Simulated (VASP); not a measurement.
# GaF in VASP: a series of runs, part 2 of 2

VASP 6.6.1. The steps go on from the part before.

## 5. Single point, PBE (atoms moved at random)

INCAR reads:

```
SYSTEM = GaF
ALGO     = Normal         ! electronic algorithm
EDIFF    = 1E-6           ! SCF threshold, eV
ENCUT    = 600            ! plane-wave cutoff, eV
GGA      = PE             ! functional
GGA_COMPAT= .FALSE.      
ISIF     = 2              ! what is computed and relaxed
ISMEAR   = -1             ! smearing method
LASPH    = .TRUE.         ! aspherical terms in the spheres
LCHARG   = .FALSE.        ! write CHGCAR
LREAL    = .FALSE.        ! projectors in reciprocal space
LWAVE    = .FALSE.        ! write WAVECAR
NBANDS   = 17             ! bands
NELM     = 120            ! most SCF steps
PREC     = Accurate       ! precision mode
SIGMA    = 0.05           ! smearing width, eV
```

KPOINTS reads:

```
k-points
0
G
  9 9 9
  0 0 0
```

POSCAR reads:

```
GaF
1.0
    0.0000000000      2.5769602800      2.5769602800
    2.5769602800      0.0000000000      2.5769602800
    2.5769602800      2.5769602800      0.0000000000
Ga F
1 1
Direct
    0.2490470000      0.2369420000      0.2542170000
   -0.0037110000     -0.0095250000      0.0075270000
```

Potentials or basis: VASP PAW PBE potentials, release 64 (Ga_d, F).

On the command line:

```bash
$ cat potpaw_PBE.64/Ga_d/POTCAR potpaw_PBE.64/F/POTCAR > POTCAR
$ mpirun -np 1 vasp_std > vasp.out
```

OUTCAR:

```text
SYSTEM = GaF
   EDIFF = 1E-6
   ENCUT = 600
   GGA = PE
   ISIF = 2
   ISMEAR = -1
   LASPH = .TRUE.
   LREAL = .FALSE.
   NELM = 120
   PREC = Accurate

 ion  position               nearest neighbor table
   1  0.249  0.237  0.254-   2 2.22   2 2.22   2 2.24   2 2.24
   2  0.996  0.990  0.008-   1 2.22   1 2.22   1 2.24   1 2.24

  LATTYP: Found a face centered cubic cell.
 ALAT       =     5.1539205600

  Lattice vectors:

 A1 = (   0.0000000000,   2.5769602800,   2.5769602800)
[... 666 lines left out ...]
------------------------ aborting loop because EDIFF is reached ----------------------------------------

  FORCE on cell =-STRESS in cart. coord.  units (eV):
  Direction    XX          YY          ZZ          XY          YZ          ZX
  --------------------------------------------------------------------------------------
  -------------------------------------------------------------------------------------
  Total        3.0889188      3.0893947      3.0893743      0.0087696      0.0770958      0.0062665
  in kB      144.5985399    144.6208161    144.6198619      0.4105234      3.6090096      0.2933494
  external PRESSURE =     144.6130726 kB  Pullay stress =       0.0000000 kB

 VOLUME and BASIS-vectors are now :
 -----------------------------------------------------------------------------
  energy-cutoff  :      600.00
  volume of cell :       34.23
      direct lattice vectors                 reciprocal lattice vectors
     0.000000000  2.576960280  2.576960280    -0.194027050  0.194027050  0.194027050
     2.576960280  0.000000000  2.576960280     0.194027050 -0.194027050  0.194027050
     2.576960280  2.576960280  0.000000000     0.194027050  0.194027050 -0.194027050

 POSITION                                       TOTAL-FORCE (eV/Angst)
 -----------------------------------------------------------------------------------
      1.26570      1.29689      1.25237         0.030416      0.002500      0.003441
      2.57181      2.58679      5.11981        -0.030416     -0.002500     -0.003441
 -----------------------------------------------------------------------------------
    total drift:                                0.000246      0.000318      0.000274

  FREE ENERGIE OF THE ION-ELECTRON SYSTEM (eV)
  ---------------------------------------------------
  free  energy   TOTEN  =        -7.1156484899 eV

  energy  without entropy=       -7.1156462605  energy(sigma->0) =       -7.11564738
```

OSZICAR:

```text
N       E                     dE             d eps       ncg     rms          rms(c)
DAV:   1     0.129673758247E+03    0.12967E+03   -0.10704E+04 12619   0.205E+03
DAV:   2     0.249235355400E+01   -0.12718E+03   -0.11967E+03 13834   0.383E+02
DAV:   3    -0.784052602256E+01   -0.10333E+02   -0.10286E+02 14359   0.898E+01
DAV:   4    -0.796867632958E+01   -0.12815E+00   -0.12810E+00 14519   0.107E+01
DAV:   5    -0.797011440621E+01   -0.14381E-02   -0.14379E-02 15108   0.113E+00    0.546E+00
DAV:   6    -0.714197009594E+01    0.82814E+00   -0.35931E+00 18258   0.180E+01    0.184E+00
DAV:   7    -0.712404411340E+01    0.17926E-01   -0.17748E-01 12936   0.374E+00    0.872E-01
DAV:   8    -0.711700350460E+01    0.70406E-02   -0.47584E-02 12912   0.206E+00    0.375E-01
DAV:   9    -0.711539819717E+01    0.16053E-02   -0.70211E-03 13221   0.735E-01    0.709E-02
DAV:  10    -0.711567153850E+01   -0.27334E-03   -0.69870E-04 14143   0.220E-01    0.346E-02
DAV:  11    -0.711564764576E+01    0.23893E-04   -0.11948E-04 14476   0.874E-02    0.737E-03
DAV:  12    -0.711564871539E+01   -0.10696E-05   -0.82869E-06 13450   0.273E-02    0.387E-03
DAV:  13    -0.711564848990E+01    0.22549E-06   -0.10833E-06 10222   0.117E-02
   1 F= -.71156485E+01 E0= -.71156474E+01  d E =-.222939E-05
```

stdout:

```text
POSCAR found type information on POSCAR GaF
 POSCAR found :  2 types and       2 ions
 scaLAPACK will be used
 LDA part: xc-table for (Slater+PW92), standard interpolation
 POSCAR, INCAR and KPOINTS ok, starting setup
 FFT: planning ... GRIDC
 FFT: planning ... GRID_SOFT
 FFT: planning ... GRID
 WAVECAR not read
 entering main loop
```

It took 3.7 min on 1 thread of Intel Xeon Platinum 8259CL at 2.50GHz (Skylake/Cascade Lake), shared host; peak memory 0.36 GiB.

What came out:

```yaml
Free_energy: -7.1156 eV
Pressure: 14.5 GPa
Largest_force: 0.031 eV/Å
Band_gap_on_the_k_mesh: 1.00 eV
```

Forces on the atoms (eV/Å):
```
Ga   0.030  0.003  0.003
F   -0.030 -0.003 -0.003
```

Levels at points of the mesh, in eV from the valence-band top:
```csv
k point,band 6,band 7,band 8,band 9,band 10,band 11,band 12,band 13,band 14,band 15
"(0.00, 0.00, 0.00)",-14.39,-5.60,-5.58,-5.56,-5.38,6.66,6.68,6.70,11.25,13.98
```

Caveat: the cell differs from its parent crystal (atoms moved at random); the cell stands under pressure.

## 6. Overview

| cell | gap on the mesh (eV) | pressure (GPa) |
| --- | --- | --- |
| a = 3.669 Å, angles 60.0°, 2 atoms, atomic positions A | 1.12 | 13.0 |
| a = 3.692 Å, angles 60.0°, 2 atoms, atomic positions A | 1.23 | 11.6 |
| a = 3.716 Å, angles 60.0°, 2 atoms, atomic positions A | 1.33 | 10.3 |
| a = 3.644 Å, angles 60.0°, 2 atoms, atomic positions B | 1.00 | 14.5 |

Alike in all rows: task single point; level PBE; potentials or basis VASP PAW PBE potentials, release 64 (Ga_d, F); no spin polarisation; k mesh 9 × 9 × 9; cutoff (eV) 600; smearing fermi-dirac 0.05 eV.

Caveats: the cell stands under pressure; an odd mesh through Γ misses points on the zone boundary, where band edges can lie (at least some runs).

Absolute energies hang on the potentials; compare differences alone.
